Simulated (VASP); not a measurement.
# Ca2ZrN2 (P-6m2) in VASP: notebook

Ca2ZrN2 is run at these levels: PBE; tasks: relaxation of cell and atoms, single point.

Program: VASP 6.6.1. These are calculated values, not measurements. Logs are shortened: lines on timing, memory, paths and dates and some standing lists are left out, and cuts for length are marked.

## Step 1: The cell of the first run

It takes space group P-6m2 (No. 187, hexagonal). The conventional cell has a = 3.679 Å, b = 3.679 Å, c = 8.201 Å, α = 90.00°, β = 90.00°, γ = 120.00°. Ca (site symmetry 3m) has 7 Ca at 2.62 to 3.68 Å and 4 N at 2.79 to 3.51 Å and 3 Zr at 3.51 Å within 3.7 Å. Zr (site symmetry -6m2) has 6 N at 2.12 Å within 2.8 Å. N (site symmetry -6m2) has 3 Zr at 2.12 Å and 3 N at 2.12 Å within 2.8 Å. N (site symmetry -6m2) has 3 Zr at 2.12 Å and 3 N at 2.12 Å and 2 Ca at 2.79 Å within 2.8 Å.

The cell was generated, and may not be a known phase.

## Step 2: Relaxation of cell and atoms, PBE

Contents of INCAR:

```
SYSTEM = Ca2ZrN2
PREC = Accurate ; ENCUT = 600
EDIFF = 1E-7 ; ISMEAR = 0
SIGMA = 0.15 ; LREAL = .FALSE.
LASPH = .TRUE. ; NELM = 120
ALGO = Normal ; ISIF = 3
LWAVE = .FALSE. ; LCHARG = .FALSE.
GGA = PE ; IBRION = 2
NSW = 36 ; EDIFFG = -0.08
GGA_COMPAT = .FALSE. ; NELMIN = 4
```

Contents of KPOINTS:

```
Automatic mesh
0
G
  4 4 2
  0 0 0
```

Contents of POSCAR:

```
Ca2ZrN2
1.0
    3.6792706600      0.0000000000      0.0000000000
   -1.8396353300      3.1863418600      0.0000000000
    0.0000000000      0.0000000000      8.2008875300
Ca Zr N
2 1 2
Direct
    0.6666666700      0.3333333300      0.8404791700
    0.6666666700      0.3333333300      0.1595208300
    0.0000000000      0.0000000000      0.5000000000
    0.3333333300      0.6666666700      0.5000000000
    0.6666666700      0.3333333300      0.5000000000
```

Potentials or basis: VASP PAW PBE potentials, release 64 (Ca_sv, Zr_sv, N).

Launch:

```bash
$ cat potpaw_PBE.64/Ca_sv/POTCAR potpaw_PBE.64/Zr_sv/POTCAR potpaw_PBE.64/N/POTCAR > POTCAR
$ mpirun -np 1 vasp_std > vasp.out
```

OUTCAR:

```text
SYSTEM = Ca2ZrN2
   PREC = Accurate
   ENCUT = 600
   EDIFF = 1E-7
   ISMEAR = 0
   LREAL = .FALSE.
   LASPH = .TRUE.
   NELM = 120
   ISIF = 3
   GGA = PE
   IBRION = 2
   NSW = 36
   EDIFFG = -0.08
   NELMIN = 4

 ion  position               nearest neighbor table
   1  0.667  0.333  0.840-   2 2.62   3 3.51   3 3.51   3 3.51
   2  0.667  0.333  0.160-   1 2.62   3 3.51   3 3.51   3 3.51
   3  0.000  0.000  0.500-   4 2.12   5 2.12   5 2.12   4 2.12   5 2.12   4 2.12   1 3.51   2 3.51
                             1 3.51   2 3.51   1 3.51   2 3.51
   4  0.333  0.667  0.500-   3 2.12   3 2.12   3 2.12
   5  0.667  0.333  0.500-   3 2.12   3 2.12   3 2.12

  LATTYP: Found a hexagonal cell.
 ALAT       =     3.6792706600
 C/A-ratio  =     2.2289438011

  Lattice vectors:

 A1 = (   3.6792706600,   0.0000000000,   0.0000000000)
 A2 = (  -1.8396353300,   3.1863418600,   0.0000000000)
 A3 = (   0.0000000000,   0.0000000000,   8.2008875300)

Analysis of symmetry for initial positions (statically):
=====================================================================
 Subroutine PRICEL returns:
 Original cell was already a primitive cell.

 Routine SETGRP: Setting up the symmetry group for a
 hexagonal supercell.

 Subroutine GETGRP returns: Found 12 space group operations
 (whereof 12 operations were pure point group operations)
 out of a pool of 24 trial point group operations.

The static configuration has the point symmetry D_3h.

Analysis of symmetry for dynamics (positions and initial velocities):
=====================================================================
 Subroutine PRICEL returns:
 Original cell was already a primitive cell.

 Routine SETGRP: Setting up the symmetry group for a
 hexagonal supercell.

 Subroutine GETGRP returns: Found 12 space group operations
 (whereof 12 operations were pure point group operations)
 out of a pool of 24 trial point group operations.

The dynamic configuration has the point symmetry D_3h.

 Subroutine INISYM returns: Found 12 space group operations
 (whereof 12 operations are pure point group operations),
 and found     1 'primitive' translations

----------------------------------------------------------------------------------------

                                     Primitive cell

  volume of cell :      96.1424

  direct lattice vectors                    reciprocal lattice vectors
     3.679270660  0.000000000  0.000000000     0.271792997  0.156919760  0.000000000
    -1.839635330  3.186341860  0.000000000     0.000000000  0.313839520  0.000000000
     0.000000000  0.000000000  8.200887530     0.000000000  0.000000000  0.121938022

  length of vectors
     3.679270660  3.679270661  8.200887530     0.313839520  0.313839520  0.121938022

  position of ions in fractional coordinates (direct lattice)
     0.666666670  0.333333330  0.840479170
     0.666666670  0.333333330  0.159520830
     0.000000000  0.000000000  0.500000000
     0.333333330  0.666666670  0.500000000
     0.666666670  0.333333330  0.500000000

  ion indices of the primitive-cell ions
   primitive index   ion index
                 1           1
                 2           2
                 3           3
                 4           4
                 5           5

----------------------------------------------------------------------------------------

 KPOINTS: Automatic mesh

Automatic generation of k-mesh.
 Grid dimensions read from file:
 generate k-points for:    4    4    2

 Generating k-lattice:

  Cartesian coordinates                     Fractional coordinates (reciprocal lattice)
     0.067948249  0.039229940  0.000000000     0.250000000  0.000000000  0.000000000
     0.000000000  0.078459880  0.000000000     0.000000000  0.250000000  0.000000000
     0.000000000  0.000000000  0.060969011     0.000000000  0.000000000  0.500000000

  Length of vectors
     0.078459880  0.078459880  0.060969011

  Shift w.r.t. Gamma in fractional coordinates (k-lattice)
     0.000000000  0.000000000  0.000000000

 Subroutine IBZKPT returns following result:
 ===========================================

 Found      8 irreducible k-points:

 Following reciprocal coordinates:
            Coordinates               Weight
  0.000000  0.000000  0.000000      1.000000
  0.250000  0.000000  0.000000      6.000000
  0.500000  0.000000  0.000000      3.000000
  0.250000  0.250000  0.000000      6.000000
  0.000000  0.000000  0.500000      1.000000
  0.250000  0.000000  0.500000      6.000000
  0.500000  0.000000  0.500000      3.000000
  0.250000  0.250000  0.500000      6.000000
   k-points           NKPTS =      8   k-points in BZ     NKDIM =      8   number of bands    NBANDS=     25
   number of dos      NEDOS =    301   number of ions     NIONS =      5
   total plane-waves  NPLWV =  63000
   dimension x,y,z NGX =    30 NGY =   30 NGZ =   70
   dimension x,y,z NGXF=    60 NGYF=   60 NGZF=  140
   ions per type =               2   1   2
[... 68 lines left out ...]
  --------------------------------------------------------------------------------------
  -------------------------------------------------------------------------------------
  Total       10.9508362     10.9508362      2.8483881      0.0000000     -0.0000000      0.0000000
  in kB      182.4916101    182.4916103     47.4673280      0.0000000     -0.0000000      0.0000000
  external PRESSURE =     137.4835161 kB  Pullay stress =       0.0000000 kB

 VOLUME and BASIS-vectors are now :
 -----------------------------------------------------------------------------
  energy-cutoff  :      600.00
  volume of cell :       96.14
      direct lattice vectors                 reciprocal lattice vectors
     3.679270660  0.000000000  0.000000000     0.271792997  0.156919760  0.000000000
    -1.839635330  3.186341860  0.000000000     0.000000000  0.313839520  0.000000000
     0.000000000  0.000000000  8.200887530     0.000000000  0.000000000  0.121938022
[... 157 lines left out ...]
 POSITION                                       TOTAL-FORCE (eV/Angst)
 -----------------------------------------------------------------------------------
      1.97350      1.13940      6.52110        -0.000000      0.000000     -0.172121
      1.97350      1.13940      1.75204        -0.000000      0.000000      0.172121
     -0.00000      0.00000      4.13657         0.000000      0.000000      0.000000
     -0.00000      2.27880      4.13657         0.000000     -0.000000      0.000000
      1.97350      1.13940      4.13657        -0.000000      0.000000      0.000000
 -----------------------------------------------------------------------------------
    total drift:                               -0.000038      0.000022      0.000000

  FREE ENERGIE OF THE ION-ELECTRON SYSTEM (eV)
  ---------------------------------------------------
  free  energy   TOTEN  =       -28.6104908085 eV

  energy  without entropy=      -28.5190503545  energy(sigma->0) =      -28.56477058

--------------------------------------- Ionic step        6  -------------------------------------------

 number of electron      42.0000000 magnetization

 E-fermi :   4.1431     XC(G=0):  -9.1049

 val. band max:        4.0973000814   @ k =   0.0000   0.0000   0.0000
 cond. band min:       4.1537402889   @ k =   0.2500   0.0000   0.0000
 fundamental gap:      0.0564402074
 Fermi energy:         4.1431106470

 k-point     1 :       0.0000    0.0000    0.0000
  band No.  band energies     occupation
      1     -44.6106      2.00000
      2     -37.3567      2.00000
      3     -37.3486      2.00000
      4     -22.8894      2.00000
      5     -22.5756      2.00000
      6     -22.5756      2.00000
[... 17 lines left out ...]
     24       5.1441      0.00000
     25       5.1441      0.00000
[... 255 lines left out ...]
 POSITION                                       TOTAL-FORCE (eV/Angst)
 -----------------------------------------------------------------------------------
      2.02736      1.17050      6.47031        -0.000000      0.000000      0.002760
      2.02736      1.17050      1.84622        -0.000000      0.000000     -0.002760
     -0.00000      0.00000      4.15827         0.000000     -0.000000      0.000000
     -0.00000      2.34099      4.15827         0.000000     -0.000000      0.000000
      2.02736      1.17050      4.15827        -0.000000     -0.000000      0.000000
 -----------------------------------------------------------------------------------
    total drift:                               -0.000039      0.000023      0.000000

  FREE ENERGIE OF THE ION-ELECTRON SYSTEM (eV)
  ---------------------------------------------------
  free  energy   TOTEN  =       -28.6410289264 eV

  energy  without entropy=      -28.5734765340  energy(sigma->0) =      -28.60725273

--------------------------------------- Ionic step        8  -------------------------------------------

 number of electron      42.0000010 magnetization

 Free energy of the ion-electron system (eV)
  ---------------------------------------------------
  ext. energy  EPLUGINS =         0.00000000
  ---------------------------------------------------
  free energy    TOTEN  =       -28.65418231 eV

  energy without entropy =      -28.57801012  energy(sigma->0) =      -28.61609621

 E-fermi :   3.8937     XC(G=0):  -8.9396

 val. band max:        3.8531146100   @ k =   0.5000   0.0000   0.0000
 cond. band min:       3.9187920241   @ k =   0.5000   0.0000   0.5000
 fundamental gap:      0.0656774141
 Fermi energy:         3.8936607810

 k-point     1 :       0.0000    0.0000    0.0000
  band No.  band energies     occupation
      1     -44.9945      2.00000
      2     -37.6204      2.00000
      3     -37.6143      2.00000
      4     -23.2690      2.00000
      5     -22.9228      2.00000
      6     -22.9228      2.00000
[... 17 lines left out ...]
     24       4.7931      0.00000
     25       4.7931      0.00000
[... 216 lines left out ...]
 POSITION                                       TOTAL-FORCE (eV/Angst)
 -----------------------------------------------------------------------------------
      2.00723      1.15887      6.47876        -0.000000     -0.000000     -0.011094
      2.00723      1.15887      1.81943        -0.000000     -0.000000      0.011094
     -0.00000      0.00000      4.14909         0.000000     -0.000000      0.000000
     -0.00000      2.31774      4.14909        -0.000000      0.000000      0.000000
      2.00723      1.15887      4.14909         0.000000     -0.000000      0.000000
 -----------------------------------------------------------------------------------
    total drift:                               -0.000038      0.000022      0.000000

  FREE ENERGIE OF THE ION-ELECTRON SYSTEM (eV)
  ---------------------------------------------------
  free  energy   TOTEN  =       -28.6541823098 eV

  energy  without entropy=      -28.5780101199  energy(sigma->0) =      -28.61609621

 reached required accuracy - stopping structural energy minimisation
```

It took 6.4 min on 1 thread of Intel Xeon (Emerald Rapids), shared host; peak memory 0.26 GiB.

Results:

```
Free energy                           : -28.6542 eV
Relaxed volume                        : 23.16 Å³/atom
Relaxed cell                          : a = 4.014 Å, b = 4.014 Å, c = 8.298 Å, α = 90.00°, β = 90.00°, γ = 120.00°
Space group after relaxing (to 0.1 Å) : P-6m2 (No. 187)
Energy gained by relaxing             : 377.6 meV/atom
Ionic steps                           : 8
Pressure after relaxing               : 0.1 GPa
Largest force after relaxing          : 0.011 eV/Å
Band gap on the k mesh                : zero (bands 21 and 22 overlap by 0.63 eV)
```

Forces in eV/Å, atoms in the order of the input:
```
Ca   0.000  0.000 -0.011
Ca   0.000  0.000  0.011
Zr   0.000  0.000  0.000
N    0.000  0.000  0.000
N    0.000  0.000  0.000
```

The path:
```
step  energy change (eV)  largest force (eV/Å)  pressure (GPa)  volume (Å³)
   1              0.0000                2.5375           13.75        96.14
   2             -0.9359                2.2261           -6.19       120.76
   3             -1.0183                2.2705           -2.86       114.04
   4             -1.4989                1.4159           -1.62       113.13
   5             -1.8445                0.1721            1.96       111.62
   6             -1.8473                0.0248            2.49       111.46
   7             -1.8751                0.0028           -1.14       118.41
   8             -1.8882                0.0111            0.07       115.82
```

Final structure:
```
CELL_PARAMETERS angstrom
4.01445 0.00000 0.00000
-2.00723 3.47662 0.00000
0.00000 0.00000 8.29819
ATOMIC_POSITIONS crystal
Ca 0.66667 0.33333 0.78074
Ca 0.66667 0.33333 0.21926
Zr 0.00000 0.00000 0.50000
N 0.33333 0.66667 0.50000
N 0.66667 0.33333 0.50000
```

Caveat: the k points lie up to 0.45 Å⁻¹ apart in the final cell, too coarse for converged energies and pressures of a metal; the volume moved by over 15 % at a fixed basis, so the end points are rough.

## Step 3: Single point, PBE

This run uses another cell than the first one, of 20.52 Å³/atom.

Contents of INCAR:

```
PREC = Accurate ; ENCUT = 520
EDIFF = 1E-6 ; ISMEAR = 0
SIGMA = 0.15 ; LREAL = False
LASPH = True ; NELM = 80
ALGO = Normal ; ISIF = 2
LWAVE = False ; LCHARG = False
GGA = PE ; NBANDS = 29
```

Contents of KPOINTS:

```
regular mesh
0
Gamma
  4 4 2
```

Contents of POSCAR:

```
Ca2ZrN2
1.0
    3.5676298696      0.0000000000      0.0000000000
   -1.7838149348      3.0896580984      0.0000000000
    0.0000000000      0.0000000000      9.3088052902
Ca Zr N
2 1 2
Direct
    0.6666666667      0.3333333333      0.1447927773
    0.6666666667      0.3333333333      0.8552072227
    0.0000000000      0.0000000000      0.5000000000
    0.0000000000      0.0000000000      0.0000000000
    0.3333333333      0.6666666667      0.5000000000
```

Potentials or basis: VASP PAW PBE potentials, release 64 (Ca_sv, Zr_sv, N).

Launch:

```bash
$ cat potpaw_PBE.64/Ca_sv/POTCAR potpaw_PBE.64/Zr_sv/POTCAR potpaw_PBE.64/N/POTCAR > POTCAR
$ mpirun -np 1 vasp_std > vasp.out
```

Run time: 30 s. Hardware: 1 thread of Oxide Virtual Turin-like, shared host; peak memory 0.19 GiB.

The run converged. Its results:

- Free energy: -32.5106 eV
- Pressure: 0.2 GPa
- Largest force: 0.120 eV/Å
- Band gap on the k mesh: 0.22 eV (least direct gap 0.36 eV)

Forces in eV/Å, atoms in the order of the input:
```
Ca   0.000  0.000  0.120
Ca   0.000  0.000 -0.120
Zr   0.000  0.000  0.000
N    0.000  0.000  0.000
N    0.000  0.000  0.000
```

Stress tensor (GPa, compression positive):
```
0.20 0.00 0.00
0.00 0.20 0.00
0.00 0.00 0.34
```

Levels at points of the mesh, in eV from the valence-band top:
| k point | band 17 | band 18 | band 19 | band 20 | band 21 | band 22 | band 23 | band 24 | band 25 | band 26 |
| --- | --- | --- | --- | --- | --- | --- | --- | --- | --- | --- |
| (0.00, 0.00, 0.00) | -3.88 | -2.32 | -2.19 | -0.88 | -0.88 | 1.69 | 1.79 | 2.27 | 2.27 | 2.84 |
| (0.50, 0.00, 0.00) | -2.87 | -2.38 | -1.50 | -0.99 | -0.19 | 0.99 | 1.30 | 1.58 | 2.35 | 2.39 |
| (0.00, 0.00, 0.50) | -3.71 | -3.14 | -1.02 | -0.88 | -0.88 | 0.35 | 2.26 | 2.26 | 2.47 | 2.81 |
| (0.50, 0.00, 0.50) | -2.87 | -2.36 | -1.56 | -1.00 | 0.00 | 1.05 | 1.12 | 1.59 | 2.10 | 2.56 |

Caveat: the k points lie up to 0.51 Å⁻¹ apart. A k mesh can miss the band edges.

## Step 4: Relaxation of cell and atoms, PBE

This run uses another cell than the first one, of 19.41 Å³/atom.

Contents of INCAR:

```
SYSTEM = Ca2ZrN2
  PREC = Accurate
  ENCUT = 600
  EDIFF = 1E-7
  ISMEAR = 0
  SIGMA = 0.15
  LREAL = .FALSE.
  LASPH = .TRUE.
  NELM = 80
  ALGO = Normal
  ISIF = 3
  LWAVE = .FALSE.
  LCHARG = .FALSE.
  GGA = PE
  IBRION = 2
  NSW = 36
  EDIFFG = -0.08
```

Contents of KPOINTS:

```
Automatic mesh
0
G
  4 4 2
  0 0 0
```

Contents of POSCAR:

```
Ca2ZrN2
1.0
    4.0083502600      0.0000000000      0.0000000000
   -2.0041751300      3.4713331500      0.0000000000
    0.0000000000      0.0000000000      6.9734484500
Ca Zr N
2 1 2
Direct
    0.6666666700      0.3333333300      0.2264030000
    0.6666666700      0.3333333300      0.7735970000
    0.0000000000      0.0000000000      0.5000000000
    0.0000000000      0.0000000000      0.0000000000
    0.3333333300      0.6666666700      0.5000000000
```

Launch:

```bash
$ cat potpaw_PBE.64/Ca_sv/POTCAR potpaw_PBE.64/Zr_sv/POTCAR potpaw_PBE.64/N/POTCAR > POTCAR
$ mpirun -np 1 vasp_std > vasp.out
```

It took 6.1 min on 1 thread of Oxide Virtual Turin-like, shared host; peak memory 0.22 GiB.

It converged, with:

```yaml
Free_energy: -32.4690 eV
Relaxed_volume: 20.23 Å³/atom
Relaxed_cell: a = 3.570 Å, b = 3.570 Å, c = 9.165 Å, α = 90.00°, β = 90.00°, γ = 120.00°
Space_group_after_relaxing_to_0.1_Å: P-6m2 (No. 187)
Energy_gained_by_relaxing: 768.9 meV/atom
Ionic_steps: 14
Pressure_after_relaxing: 0.0 GPa
Largest_force_after_relaxing: 0.026 eV/Å
Band_gap_on_the_k_mesh: 0.19 eV (least direct gap 0.33 eV)
```

Forces in eV/Å, atoms in the order of the input:
```
Ca   0.000  0.000 -0.026
Ca   0.000  0.000  0.026
Zr   0.000  0.000  0.000
N    0.000  0.000  0.000
N    0.000  0.000  0.000
```

Stress tensor (GPa, compression positive):
```
 0.09  0.00  0.00
 0.00  0.09  0.00
 0.00  0.00 -0.15
```

The path:
```csv
step,energy change (eV),largest force (eV/Å),pressure (GPa),volume (Å³)
1,0.0000,3.3440,-7.66,97.03
2,-1.5554,2.6548,2.77,84.45
3,-1.7777,2.0334,12.11,78.79
4,-2.6837,0.2361,9.26,83.38
5,-2.7674,3.3368,9.33,87.61
6,-2.8351,2.0961,9.03,86.12
7,-3.6908,0.9974,0.61,98.18
8,-3.7881,0.4891,-2.57,104.77
9,-3.7887,0.5184,-2.40,104.39
10,-3.8318,0.0977,0.97,101.15
11,-3.8382,0.2039,0.03,101.99
12,-3.8411,0.1105,-0.15,101.97
13,-3.8428,0.0413,-0.43,101.94
14,-3.8443,0.0263,0.01,101.14
```

Final structure:
```
Ca Zr N
1.0
     3.56966    0.00000    0.00000
    -1.78483    3.09142    0.00000
     0.00000    0.00000    9.16521
Ca Zr N
2 1 2
Direct
  0.66667 0.33333 0.14758
  0.66667 0.33333 0.85242
  0.00000 0.00000 0.50000
  0.00000 0.00000 0.00000
  0.33333 0.66667 0.50000
```

Levels at points of the mesh, in eV from the valence-band top:
```csv
k point,band 18,band 19,band 20,band 21,band 22,band 23,band 24,band 25
"(0.00, 0.00, 0.00)",-2.24,-2.17,-0.80,-0.80,1.85,1.86,2.24,2.24
"(0.50, 0.00, 0.00)",-2.31,-1.43,-0.92,-0.21,0.97,1.30,1.54,2.43
"(0.00, 0.00, 0.50)",-3.11,-0.93,-0.80,-0.80,0.47,2.23,2.23,2.76
"(0.50, 0.00, 0.50)",-2.29,-1.51,-0.92,0.00,1.03,1.13,1.55,2.15
```

Caveat: the k points lie up to 0.51 Å⁻¹ apart in the final cell; a cell axis changed by over 15 % at a fixed basis, so the end point is rough.

## Step 5: The runs side by side

```csv
task,cell,cutoff (eV),gap on the mesh (eV),pressure (GPa),relaxed volume (Å³/atom),largest force (eV/Å)
relaxation of cell and atoms,"relaxed from a = 3.679, b = 3.679, c = 8.201 Å, angles 90.0, 90.0, 120.0°, 5 atoms, atomic positions A",600,none,0.1,23.16,0.01
single point,"a = 3.568, b = 3.568, c = 9.309 Å, angles 90.0, 90.0, 120.0°, 5 atoms, atomic positions B",520,0.22,0.2,-,0.12
relaxation of cell and atoms,"relaxed from a = 4.008, b = 4.008, c = 6.973 Å, angles 90.0, 90.0, 120.0°, 5 atoms, atomic positions C",600,0.19,0.0,20.23,0.03
```

Alike in all rows: level PBE; potentials or basis VASP PAW PBE potentials, release 64 (Ca_sv, Zr_sv, N); no spin polarisation; k mesh 4 × 4 × 2; smearing gaussian 0.15 eV.

Caveats: all runs use coarse meshes; the volume moved by over 15 % at a fixed basis, so the end points are rough (at least some runs); a cell axis changed by over 15 % at a fixed basis, so the end point is rough (at least some runs).

Absolute energies hang on the potentials; compare differences alone.

The gap in the log of VASP goes by the Fermi energy; the results here count the filled bands.